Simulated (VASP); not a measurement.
# Si48C47 (a cell with a defect) in VASP: a series of runs, part 2 of 2

VASP 6.6.1.

## 3. Single point, PBEsol, collinear spin

The input, INCAR:

```
SYSTEM = Si48C47
ALGO = Normal
EDIFF = 1E-6
ENCUT = 520
GGA = PS
GGA_COMPAT = .False.
ISIF = 2
ISMEAR = -1
ISPIN = 2
ISYM = -1
KPAR = 1
LASPH = .True.
LCHARG = .False.
LORBIT = 11
LREAL = Auto
LWAVE = .False.
MAGMOM = 0 0 0 0 0 0.5 0.5 0 0 0.5 0 0 0 0 0 0 0 0.5 0 0 0 0 0 0 0 0 0 0 0 0 0 0 0 0 0 0 0 0 0 0 0 0 0 0 0 0 0 0 0 0 0 0 0 0 0 0 0 0 0 0 0 0 0 0 0 0 0 0 0 0 0 0 0 0 0 0 0 0 0 0 0 0 0 0 0 0 0 0 0 0 0 0 0 0 0
NBANDS = 247
NELECT = 378.0
NELM = 200
PREC = Accurate
SIGMA = 0.05
```

The input, KPOINTS:

```
explicit points
1
Reciprocal
  0.25000000   0.25000000   0.25000000 1
```

The input, POSCAR:

```
Si48C47
1.0
    9.2342040000      0.0000000000      0.0000000000
    0.0000000000     10.6627400000      0.0000000000
    0.0000000000      0.0000000000     10.0759470000
Si C
48 47
Direct
    0.0004040000      0.9994760000      0.5003000000
    0.3337880000      0.9989510000      0.5006250000
    0.1657220000      0.2492400000      0.5012310000
    0.9997240000      0.5016390000      0.5008810000
    0.6665040000      0.9991370000      0.5005830000
    0.5004940000      0.2403580000      0.5036370000
    0.3243710000      0.5048540000      0.5033480000
    0.1659630000      0.7503710000      0.5005200000
    0.8350490000      0.2488220000      0.5009540000
    0.6760170000      0.5043350000      0.5030690000
    0.5001780000      0.7513030000      0.5010390000
    0.8342330000      0.7507090000      0.5006010000
    0.0003250000      0.1659600000      0.2495030000
    0.3321880000      0.1661230000      0.2489690000
    0.1657000000      0.4160280000      0.2488240000
    0.0001270000      0.6670550000      0.2492870000
    0.6683040000      0.1660840000      0.2488410000
    0.5001950000      0.4168760000      0.2380360000
    0.3336300000      0.6682560000      0.2488870000
    0.1667920000      0.9167080000      0.2492980000
    0.8347860000      0.4156740000      0.2485000000
    0.6667560000      0.6682650000      0.2488780000
    0.5001900000      0.9172210000      0.2494980000
    0.8335880000      0.9168750000      0.2493310000
    0.1663150000      0.0829860000      0.7504740000
    0.0000830000      0.3329840000      0.7505230000
    0.5000960000      0.0821370000      0.7503390000
    0.3321440000      0.3326810000      0.7505970000
    0.1657660000      0.5841620000      0.7500510000
    0.0000830000      0.8335770000      0.7503370000
    0.8339050000      0.0829420000      0.7503580000
    0.6681260000      0.3326040000      0.7506000000
    0.5000190000      0.5848120000      0.7504780000
    0.3332640000      0.8337400000      0.7504440000
    0.8342270000      0.5842100000      0.7502130000
    0.6667940000      0.8337740000      0.7504830000
    0.0001140000      0.9998010000      0.9997740000
    0.3329760000      0.0001500000      0.9997410000
    0.1662360000      0.2494970000      0.9996050000
    0.0001020000      0.4995720000      0.9994540000
    0.6672630000      0.0001400000      0.9996870000
    0.5001430000      0.2503630000      0.9984710000
    0.3336220000      0.4999660000      0.9982050000
    0.1668140000      0.7505360000      0.9995430000
    0.8340580000      0.2494040000      0.9994540000
    0.6663720000      0.4999510000      0.9984910000
    0.5000970000      0.7509590000      0.9995690000
    0.8333500000      0.7506050000      0.9997320000
    0.0002940000      0.9997740000      0.1872320000
    0.3336430000      0.0002460000      0.1872540000
    0.1667290000      0.2500300000      0.1872420000
    0.0003600000      0.5001820000      0.1870880000
    0.6668300000      0.0001780000      0.1871800000
    0.5003110000      0.2498720000      0.1892280000
    0.3331840000      0.5003620000      0.1889880000
    0.1669510000      0.7499120000      0.1871130000
    0.8339350000      0.2497760000      0.1869650000
    0.6673850000      0.5003670000      0.1891690000
    0.5002120000      0.7504560000      0.1871330000
    0.8335130000      0.7500090000      0.1872330000
    0.0000790000      0.9997800000      0.6872040000
    0.3333240000      0.0004030000      0.6873600000
    0.1665150000      0.2498670000      0.6875580000
    0.9999220000      0.4998030000      0.6872930000
    0.6667050000      0.0004140000      0.6873200000
    0.5000890000      0.2516690000      0.6870570000
    0.3349850000      0.4991700000      0.6868970000
    0.1669180000      0.7499680000      0.6872190000
    0.8336210000      0.2498430000      0.6874060000
    0.6650910000      0.4990870000      0.6868490000
    0.4999960000      0.7504230000      0.6875100000
    0.8330220000      0.7499760000      0.6873240000
    0.0006260000      0.1661830000      0.4377340000
    0.3332380000      0.1683110000      0.4371370000
    0.1678160000      0.4160470000      0.4374090000
    0.0000110000      0.6667890000      0.4376320000
    0.6674150000      0.1682840000      0.4369730000
    0.3353660000      0.6660730000      0.4370440000
    0.1675280000      0.9164100000      0.4375410000
    0.8330070000      0.4147730000      0.4365340000
    0.6650920000      0.6661280000      0.4370800000
    0.5002050000      0.9169640000      0.4377340000
    0.8329900000      0.9171440000      0.4375190000
    0.1666580000      0.0833050000      0.9379920000
    0.0001390000      0.3333240000      0.9378780000
    0.5001180000      0.0839340000      0.9383550000
    0.3333800000      0.3333900000      0.9380870000
    0.1670580000      0.5832380000      0.9378210000
    0.0000870000      0.8331240000      0.9378710000
    0.8336060000      0.0832400000      0.9378400000
    0.6669210000      0.3333900000      0.9381070000
    0.5000670000      0.5835700000      0.9380180000
    0.3334390000      0.8336460000      0.9379280000
    0.8330340000      0.5832060000      0.9384170000
    0.6667430000      0.8336230000      0.9379600000
```

Potentials or basis: VASP PAW PBE potentials, release 64 (Si, C).

The run is started by

```console
> cat potpaw_PBE.64/Si/POTCAR potpaw_PBE.64/C/POTCAR > POTCAR
> mpirun -np 4 vasp_std > vasp.out
```

It took 2.2 min on 4 MPI ranks of Intel Xeon 6975P-C (Granite Rapids), shared host; peak memory 0.5 GiB.

Results (log left out):

```yaml
Free_energy: -769.1462 eV
Largest_force: 0.031 eV/Å
Net_moment: 0.00 μB per cell
Valence_electrons_inside_the_program's_atomic_spheres: Si 1.67, 1.68, 1.66, 1.65, 1.64 (each value once); C 2.53, 2.52, 2.54 (each value once)
```

Forces on the atoms (eV/Å):
```
Si   0.001  0.003 -0.002
Si  -0.001  0.005  0.000
Si   0.001  0.000  0.000
Si  -0.004 -0.005  0.000
Si  -0.003  0.005  0.002
Si   0.002  0.017  0.006
Si   0.003 -0.019  0.000
Si   0.002 -0.006 -0.002
Si  -0.003  0.001  0.001
Si  -0.011 -0.020  0.001
Si  -0.002 -0.003  0.000
Si  -0.005 -0.006 -0.002
Si   0.002  0.006  0.002
Si   0.003  0.006  0.004
Si   0.000  0.001  0.005
Si   0.001 -0.007  0.003
Si   0.000  0.005  0.004
Si  -0.002 -0.007  0.006
Si   0.003 -0.008  0.005
Si   0.000  0.002  0.004
Si   0.002  0.000  0.006
Si  -0.002 -0.006  0.003
Si   0.000  0.002  0.005
Si   0.001  0.003  0.002
Si  -0.002  0.006 -0.002
Si  -0.002  0.001 -0.003
Si   0.000  0.013 -0.001
Si   0.006  0.001  0.002
Si   0.001 -0.011 -0.004
Si   0.000 -0.001 -0.004
Si   0.002  0.006 -0.002
Si  -0.005  0.000  0.001
Si   0.001 -0.007  0.002
Si   0.004  0.000 -0.004
Si  -0.002 -0.013 -0.003
Si  -0.005  0.000 -0.003
Si   0.001  0.006 -0.002
Si   0.000  0.008  0.001
Si   0.002  0.009 -0.001
Si  -0.001 -0.004  0.002
Si   0.000  0.007  0.000
Si  -0.001  0.009  0.004
Si   0.000 -0.005  0.002
Si   0.003 -0.005  0.001
Si  -0.002  0.007 -0.001
Si  -0.004 -0.006  0.003
Si  -0.001 -0.006 -0.001
Si  -0.004 -0.004  0.000
C   -0.004 -0.003 -0.006
C    0.001 -0.005  0.000
C    0.001 -0.001 -0.002
C   -0.002  0.006 -0.005
C   -0.003 -0.006  0.000
C   -0.002 -0.015 -0.010
C   -0.011  0.003 -0.005
C   -0.006  0.003  0.000
C   -0.002 -0.001  0.006
C    0.011  0.009 -0.004
C   -0.002 -0.001 -0.005
C    0.003  0.002  0.002
C    0.000 -0.005  0.000
C    0.002 -0.002 -0.001
C   -0.006  0.000  0.002
C   -0.002 -0.002  0.003
C   -0.002 -0.002 -0.001
C    0.000 -0.004  0.002
C    0.006 -0.002  0.015
C   -0.003  0.003  0.001
C    0.007 -0.002  0.001
C   -0.008 -0.002  0.012
C   -0.001  0.006  0.000
C    0.003  0.005  0.001
C    0.006  0.007 -0.005
C   -0.018  0.000 -0.007
C   -0.007 -0.005 -0.004
C    0.008  0.011 -0.003
C    0.015  0.000 -0.006
C    0.008  0.028 -0.012
C    0.000  0.004 -0.003
C    0.005 -0.004 -0.002
C    0.004  0.015 -0.003
C    0.000  0.007 -0.009
C    0.004  0.005 -0.003
C    0.000 -0.003  0.000
C    0.001 -0.006  0.008
C    0.001 -0.014 -0.003
C    0.001 -0.006  0.000
C    0.009  0.003 -0.001
C   -0.001 -0.009  0.004
C   -0.003 -0.001  0.001
C    0.004 -0.002  0.000
C    0.005 -0.005 -0.004
C   -0.001  0.001  0.001
C   -0.001  0.004  0.003
C    0.003  0.002 -0.002
```

Levels at points of the mesh, in eV from the Fermi level:
Spin up:
```
           k point  band 187  band 188  band 189  band 190  band 191  band 192
(0.25, 0.25, 0.25)     -1.31     -1.13     -0.94      0.94      1.14      1.25
```
Spin down:
```
           k point  band 186  band 187  band 188  band 189  band 190  band 191  band 192  band 193
(0.25, 0.25, 0.25)     -1.34     -1.31     -1.13     -0.94      0.94      1.14      1.25      1.92
```

Caveat: the cell carries a net charge on a neutralising background, which shifts energy and pressure; the cell is charged against a uniform background, so pressure and absolute levels hang on convention; the PAW data sets were made with another functional, which shifts forces and pressure a little.
